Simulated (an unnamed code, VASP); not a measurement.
**One calculation of B3As4, two programs**

```xyz
7
Lattice="4.8300 0.0000 0.0000 0.0000 4.8300 0.0000 0.0000 0.0000 4.8300" Properties=species:S:1:pos:R:3 pbc="T T T"
B     2.4150    0.0000    2.4150
B     0.0000    2.4150    2.4150
B     2.4150    2.4150    0.0000
As    3.6225    3.6225    1.2075
As    1.2075    1.2075    1.2075
As    3.6225    1.2075    3.6225
As    1.2075    3.6225    3.6225
```

Alike in both runs: task relaxation of cell and atoms; functional PBE; k mesh 4 × 4 × 4; occupations gaussian, width 0.2 eV; no spin polarisation.

```csv
,VASP,unnamed code
version,VASP 6.6.1,unnamed code
potentials or method,"VASP PAW PBE potentials, release 64 (B, As)","scalar-relativistic, plane waves, PAW"
plane-wave cutoff (eV),500,420
valence electrons in the cell,29,69
```

```csv
,VASP,unnamed code,unnamed code less VASP
"gap on the k mesh at the Fermi level, each at its own relaxed structure (eV)",none,none,-
relaxed volume (Å³/atom),15.62,15.59,-0.030
relaxed length of the cell vector where the two differ most in proportion (Å),4.781,4.778,-0.0031
```

A gap of «none» marks a metal or a gap that the smearing closes. VASP's potentials hold 29 valence electrons a cell and the unnamed code's 69, so a difference there can come from the potentials and not from the codes.

Run times:

|  | VASP | unnamed code |
| --- | --- | --- |
| wall time | not given | 18 s |
| run on | 1 core | 1 thread |
| processor | Intel Xeon 8481C | Arm Neoverse V1 |
| launch command | `mpirun -np 1 vasp_std > vasp.out` | `dft run input.yaml --threads 1 --pin off --max-ram 2560MiB --backend cpu --events-out ev --progress --plain --runs-dir out` |

Each run was timed once on a host shared with other jobs, which can slow it. The unnamed code's time covers its whole relaxation, of 4 steps. The unnamed code was a development build.
